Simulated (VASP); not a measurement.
# SiPdRu5 (P6/mmm) in VASP: further runs, part 2 of 2

VASP 6.6.1. Earlier steps stand in the parts before.

## (3) Single point, PBE

This run uses another cell than the first one, of 31.66 Å³/atom.

INCAR

```
SYSTEM = SiPdRu5
  PREC = Accurate
  ENCUT = 630
  EDIFF = 1E-6
  ISMEAR = 0
  SIGMA = 0.2
  LREAL = .FALSE.
  LASPH = .TRUE.
  NELM = 120
  ALGO = Normal
  ISIF = 2
  LWAVE = .FALSE.
  LCHARG = .TRUE.
  GGA = PE
  LELF = .TRUE.
  LVHAR = .TRUE.
  NBANDS = 60
  GGA_COMPAT = .FALSE.
```

KPOINTS

```
regular mesh
0
G
  4 4 4
  0 0 0
```

POSCAR

```
SiPdRu5
1.0
    7.6348932163      0.0000000041      0.0000000000
   -3.8174466117      6.6120114784      0.0000000000
    0.0000000000      0.0000000000      4.3904329099
Si Ru Pd
1 5 1
Direct
    0.0000000000      0.0000000000      0.5000000000
    0.3333333333      0.6666666667      0.5000000000
    0.6666666667      0.3333333333      0.5000000000
    0.5000000000      0.0000000000      0.5000000000
    0.0000000000      0.5000000000      0.5000000000
    0.5000000000      0.5000000000      0.5000000000
    0.0000000000      0.0000000000      0.0000000000
```

Potentials or basis: VASP PAW PBE potentials, release 64 (Si, Ru_sv, Pd_sv_GW).

The run is started by

```console
> cat potpaw_PBE.64/Si/POTCAR potpaw_PBE.64/Ru_sv/POTCAR potpaw_PBE.64/Pd_sv_GW/POTCAR > POTCAR
> mpirun -np 1 vasp_std > vasp.out
```

OUTCAR:

```text
SYSTEM = SiPdRu5
   PREC = Accurate
   ENCUT = 630
   EDIFF = 1E-6
   ISMEAR = 0
   LREAL = .FALSE.
   LASPH = .TRUE.
   NELM = 120
   ISIF = 2
   GGA = PE

 ion  position               nearest neighbor table
   1  0.000  0.000  0.500-   7 2.20   7 2.20
   2  0.333  0.667  0.500-   4 2.20   5 2.20   6 2.20
   3  0.667  0.333  0.500-   4 2.20   5 2.20   6 2.20
   4  0.500  0.000  0.500-   2 2.20   3 2.20
   5  0.000  0.500  0.500-   2 2.20   3 2.20
   6  0.500  0.500  0.500-   2 2.20   3 2.20
   7  0.000  0.000  0.000-   1 2.20   1 2.20

  LATTYP: Found a hexagonal cell.
 ALAT       =     7.6348932163
 C/A-ratio  =     0.5750483714

  Lattice vectors:

 A1 = (   7.6348932163,   0.0000000041,   0.0000000000)
 A2 = (  -3.8174466117,   6.6120114784,   0.0000000000)
 A3 = (   0.0000000000,   0.0000000000,   4.3904329099)

Analysis of symmetry for initial positions (statically):
=====================================================================
 Subroutine PRICEL returns:
 Original cell was already a primitive cell.

 Routine SETGRP: Setting up the symmetry group for a
 hexagonal supercell.

 Subroutine GETGRP returns: Found 24 space group operations
 (whereof 24 operations were pure point group operations)
 out of a pool of 24 trial point group operations.

The static configuration has the point symmetry D_6h.

Analysis of symmetry for dynamics (positions and initial velocities):
=====================================================================
 Subroutine PRICEL returns:
 Original cell was already a primitive cell.

 Routine SETGRP: Setting up the symmetry group for a
 hexagonal supercell.

 Subroutine GETGRP returns: Found 24 space group operations
 (whereof 24 operations were pure point group operations)
 out of a pool of 24 trial point group operations.

The dynamic configuration has the point symmetry D_6h.

 Subroutine INISYM returns: Found 24 space group operations
 (whereof 24 operations are pure point group operations),
 and found     1 'primitive' translations

----------------------------------------------------------------------------------------

                                     Primitive cell

  volume of cell :     221.6378

  direct lattice vectors                    reciprocal lattice vectors
     7.634893216  0.000000004  0.000000000     0.130977601  0.075619953  0.000000000
    -3.817446612  6.612011478  0.000000000    -0.000000000  0.151239907  0.000000000
     0.000000000  0.000000000  4.390432910     0.000000000  0.000000000  0.227767972

  length of vectors
     7.634893216  7.634893216  4.390432910     0.151239907  0.151239907  0.227767972

  position of ions in fractional coordinates (direct lattice)
     0.000000000  0.000000000  0.500000000
     0.333333333  0.666666667  0.500000000
     0.666666667  0.333333333  0.500000000
     0.500000000  0.000000000  0.500000000
     1.000000000  0.500000000  0.500000000
     0.500000000  0.500000000  0.500000000
     0.000000000  0.000000000  0.000000000

  ion indices of the primitive-cell ions
   primitive index   ion index
                 1           1
[... 37 lines left out ...]
  0.500000  0.000000  0.000000      3.000000
  0.250000  0.250000  0.000000      6.000000
  0.000000  0.000000  0.250000      2.000000
  0.250000  0.000000  0.250000     12.000000
  0.500000  0.000000  0.250000      6.000000
  0.250000  0.250000  0.250000     12.000000
  0.000000  0.000000  0.500000      1.000000
  0.250000  0.000000  0.500000      6.000000
  0.500000  0.000000  0.500000      3.000000
  0.250000  0.250000  0.500000      6.000000
   k-points           NKPTS =     12   k-points in BZ     NKDIM =     12   number of bands    NBANDS=     60
   number of dos      NEDOS =    301   number of ions     NIONS =      7
   total plane-waves  NPLWV = 147456
   dimension x,y,z NGX =    64 NGY =   64 NGZ =   36
   dimension x,y,z NGXF=   128 NGYF=  128 NGZF=   72
   ions per type =               1   5   1
   NGX,Y,Z   is equivalent  to a cutoff of  13.94, 13.94, 13.63 a.u.
   NGXF,Y,Z  is equivalent  to a cutoff of  27.87, 27.87, 27.26 a.u.
 SYSTEM =  SiPdRu5
   PREC   = accura    normal or accurate (medium, high low for compatibility)
   ISTART =      0    job   : 0-new  1-cont  2-samecut
   ICHARG =      2    charge: 1-file 2-atom 10-const
   ISPIN  =      1    spin polarized calculation?
   LNONCOLLINEAR =      F non collinear calculations
   LSORBIT =      F    spin-orbit coupling
   LASPH  =      T    aspherical Exc in radial PAW
   ENCUT  =  630.0 eV  46.30 Ry    6.80 a.u.  15.63 15.63  8.99*2*pi/ulx,y,z
   NELM   =    120;   NELMIN=  2; NELMDL= -5     # of ELM steps
   EDIFF  = 0.1E-05   stopping-criterion for ELM
   LREAL  =      F    real-space projection
   EDIFFG = 0.1E-04   stopping-criterion for IOM
   NSW    =      0    number of steps for IOM
   IBRION =     -1    ionic relax: 0-MD 1-quasi-New 2-CG
   NFREE  =      0    steps in history (QN), initial steepest desc. (CG)
   ISIF   =      2    stress and relaxation
   ISYM   =      2    0-nonsym 1-usesym 2-fastsym
   POTIM  = 0.5000    time-step for ionic-motion
   TEBEG  =    0.0;   TEEND  =   0.0 temperature during run
   PSTRESS=    0.0 pullay stress
   NELECT =     102.0000    total number of electrons
   NUPDOWN=      -1.0000    fix difference up-down
   EMIN   =  10.00;   EMAX   =-10.00  energy-range for DOS
   EFERMI =   0.00;   METHOD = LEGACY
   ISMEAR =     0;   SIGMA  =   0.20  broadening in eV -4-tet -1-fermi 0-gaus
   EFERMI_NEDOS =   21; number of points for ismear=-14 and -15
   IALGO  =     38    algorithm
   IMIX   =      4    mixing-type and parameters
     AMIX     =   0.40;   BMIX     =  1.00
     AMIX_MAG =   1.60;   BMIX_MAG =  1.00
  volume/ion in A,a.u.               =      31.66       213.67
  Fermi-wavevector in a.u.,A,eV,Ry     =   1.263941  2.388503 21.735956  1.597548
  Thomas-Fermi vector in A             =   2.397272
   LORBIT       =      0    0 simple, 1 ext, 2 COOP (PROOUT), +10 PAW based schemes
   GGA     = PE    functional components
   LHFCALC =     F    Hartree Fock is set to
   AEXX    =    0.0000 exact exchange contribution
   IVDW    =     0    specifies the selected vdW correction
   LEPSILON=     F    determine dielectric tensor
   LRPA    =     F    only Hartree local field effects (RPA)
 non-spin polarized calculation
 Gauss-broadening in eV      SIGMA  =   0.20
  energy-cutoff  :      630.00
  volume of cell :      221.64
 maximum number of plane-waves:      7988
 NGX is ok and might be reduce to    64

 number of electron     101.9999980 magnetization

 Free energy of the ion-electron system (eV)
  ---------------------------------------------------
  ext. energy  EPLUGINS =         0.00000000
  ---------------------------------------------------
  free energy    TOTEN  =       -36.76996507 eV

  energy without entropy =      -36.50026712  energy(sigma->0) =      -36.63511609

 E-fermi :   3.1187     XC(G=0):  -8.6909

 val. band max:        3.0948077804   @ k =   0.0000   0.0000   0.0000
 cond. band min:       3.1450728114   @ k =   0.2500   0.2500   0.5000
 fundamental gap:      0.0502650310
 Fermi energy:         3.1186957496

 k-point     1 :       0.0000    0.0000    0.0000
  band No.  band energies     occupation
      1     -80.8466      2.00000
      2     -69.8485      2.00000
      3     -69.7383      2.00000
      4     -68.9678      2.00000
      5     -68.9678      2.00000
      6     -68.8430      2.00000
[... 745 lines left out ...]
     59       5.2117      0.00000
     60       5.3752      0.00000

------------------------ aborting loop because EDIFF is reached ----------------------------------------

  FORCE on cell =-STRESS in cart. coord.  units (eV):
  Direction    XX          YY          ZZ          XY          YZ          ZX
  --------------------------------------------------------------------------------------
  -------------------------------------------------------------------------------------
  Total        0.4275169      0.4275169      0.0204483      0.0000000      0.0000000      0.0000000
  in kB        3.0904377      3.0904377      0.1478170      0.0000000      0.0000000      0.0000000
  external PRESSURE =       2.1095641 kB  Pullay stress =       0.0000000 kB

 VOLUME and BASIS-vectors are now :
 -----------------------------------------------------------------------------
  energy-cutoff  :      630.00
  volume of cell :      221.64
      direct lattice vectors                 reciprocal lattice vectors
     7.634893216  0.000000004  0.000000000     0.130977601  0.075619953  0.000000000
    -3.817446612  6.612011478  0.000000000    -0.000000000  0.151239907  0.000000000
     0.000000000  0.000000000  4.390432910     0.000000000  0.000000000  0.227767972

 POSITION                                       TOTAL-FORCE (eV/Angst)
 -----------------------------------------------------------------------------------
      0.00000      0.00000      2.19522        -0.000000     -0.000000      0.000000
     -0.00000      4.40801      2.19522         0.000000     -0.000000     -0.000000
      3.81745      2.20400      2.19522        -0.000000      0.000000      0.000000
      3.81745      0.00000      2.19522        -0.000000     -0.000000      0.000000
     -1.90872      3.30601      2.19522        -0.000000     -0.000000      0.000000
      1.90872      3.30601      2.19522        -0.000000     -0.000000      0.000000
      0.00000      0.00000      0.00000        -0.000000     -0.000000      0.000000
 -----------------------------------------------------------------------------------
    total drift:                               -0.000000     -0.000000      0.000000

  FREE ENERGIE OF THE ION-ELECTRON SYSTEM (eV)
  ---------------------------------------------------
  free  energy   TOTEN  =       -36.7699650660 eV

  energy  without entropy=      -36.5002671230  energy(sigma->0) =      -36.63511609
```

Wall time 6.5 min (1 thread of Intel Xeon Platinum 8259CL at 2.50GHz (Skylake/Cascade Lake), shared host); peak memory 0.5 GiB.

Results:

```
Free energy            : -36.7700 eV
Pressure               : 0.2 GPa
Band gap on the k mesh : zero (bands 51 and 52 overlap by 0.53 eV)
```

Levels at points of the mesh, in eV from the Fermi level:
```tsv
k point	band 47	band 48	band 49	band 50	band 51	band 52	band 53	band 54	band 55	band 56
(0.00, 0.00, 0.00)	-0.67	-0.45	-0.45	-0.44	-0.44	-0.32	-0.21	-0.02	0.40	0.45
(0.50, 0.00, 0.00)	-0.68	-0.30	-0.28	-0.15	0.21	0.26	0.55	0.56	0.75	0.76
(0.00, 0.00, 0.50)	-0.71	-0.71	-0.70	-0.32	-0.25	-0.25	1.19	1.21	1.25	1.25
(0.50, 0.00, 0.50)	-0.29	-0.26	-0.20	-0.07	-0.05	0.06	0.56	0.77	0.89	0.96
```

## (4) Single point, PBE

This run uses another cell than the first one, of 27.77 Å³/atom.

INCAR

```
SYSTEM = SiPdRu5
ALGO = Normal
EDIFF = 1E-6
ENCUT = 500
GGA = PE
GGA_COMPAT = .False.
ISIF = 2
ISMEAR = 0
LASPH = .True.
LCHARG = .True.
LELF = .True.
LREAL = .False.
LVHAR = .True.
LWAVE = .False.
NBANDS = 51
NELM = 120
PREC = Accurate
SIGMA = 0.2
```

KPOINTS

```
k-points
0
Gamma
  5 5 2
  0 0 0
```

POSCAR

```
SiPdRu5
1.0
    4.9459204650      0.0000000000      0.0000000000
   -2.4729602325      4.2832927678      0.0000000000
    0.0000000000      0.0000000000      9.1743856771
Si Ru Pd
1 5 1
Direct
    0.0000000000      0.0000000000      0.5000000000
    0.0000000000      0.0000000000      0.2674060765
    0.0000000000      0.0000000000      0.7325939235
    0.5000000000      0.0000000000      0.5000000000
    0.0000000000      0.5000000000      0.5000000000
    0.5000000000      0.5000000000      0.5000000000
    0.0000000000      0.0000000000      0.0000000000
```

Potentials or basis: VASP PAW PBE potentials, release 64 (Si, Ru_pv, Pd).

The run is started by

```console
> cat potpaw_PBE.64/Si/POTCAR potpaw_PBE.64/Ru_pv/POTCAR potpaw_PBE.64/Pd/POTCAR > POTCAR
> mpirun -np 1 vasp_std > vasp.out
```

Run time: 1.7 min. Hardware: 1 thread of Intel Xeon 8481C, shared host; peak memory 0.33 GiB.

Results (log left out):

```
Free energy            : -44.0995 eV
Pressure               : -0.5 GPa
Largest force          : 0.092 eV/Å
Band gap on the k mesh : zero (bands 42 and 43 overlap by 0.36 eV)
```

Forces on the atoms (eV/Å):
```
Si   0.000  0.000  0.000
Ru   0.000  0.000 -0.092
Ru   0.000  0.000  0.092
Ru   0.000  0.000  0.000
Ru   0.000  0.000  0.000
Ru   0.000  0.000  0.000
Pd   0.000  0.000  0.000
```

Stress tensor (GPa, compression positive):
```
-0.55  0.00  0.00
 0.00 -0.55  0.00
 0.00  0.00 -0.32
```

Levels at points of the mesh, in eV from the Fermi level:
```
           k point  band 39  band 40  band 41  band 42  band 43  band 44  band 45  band 46
(0.00, 0.00, 0.00)    -0.48    -0.35     0.20     0.20     0.30     0.78     0.78     0.95
(0.00, 0.00, 0.50)    -0.48    -0.48    -0.48    -0.18     0.30     0.76     0.76     0.86
```

## (5) The runs side by side

| potentials or basis | cell | k mesh | cutoff (eV) | gap on the mesh (eV) | pressure (GPa) |
| --- | --- | --- | --- | --- | --- |
| VASP PAW PBE potentials, release 64 (Si, Ru_pv, Pd) | a = 5.041, b = 5.041, c = 4.661 Å, angles 90.0, 90.0, 120.0°, 7 atoms, atomic positions A | 4 × 4 × 3 | 500 | none | 0.4 |
| VASP PAW PBE potentials, release 64 (Si, Ru_sv, Pd_sv_GW) | a = 7.635, b = 7.635, c = 4.390 Å, angles 90.0, 90.0, 120.0°, 7 atoms, atomic positions B | 4 × 4 × 4 | 630 | none | 0.2 |
| VASP PAW PBE potentials, release 64 (Si, Ru_pv, Pd) | a = 4.946, b = 4.946, c = 9.174 Å, angles 90.0, 90.0, 120.0°, 7 atoms, atomic positions C | 5 × 5 × 2 | 500 | none | -0.5 |

Alike in all rows: task single point; level PBE; no spin polarisation; smearing gaussian 0.2 eV.

Caveats: some runs use coarse meshes.

Total energies depend on the potentials used, so only differences within one code and one set of settings carry meaning.

The gap in the log of VASP goes by the Fermi energy; the results here count the filled bands.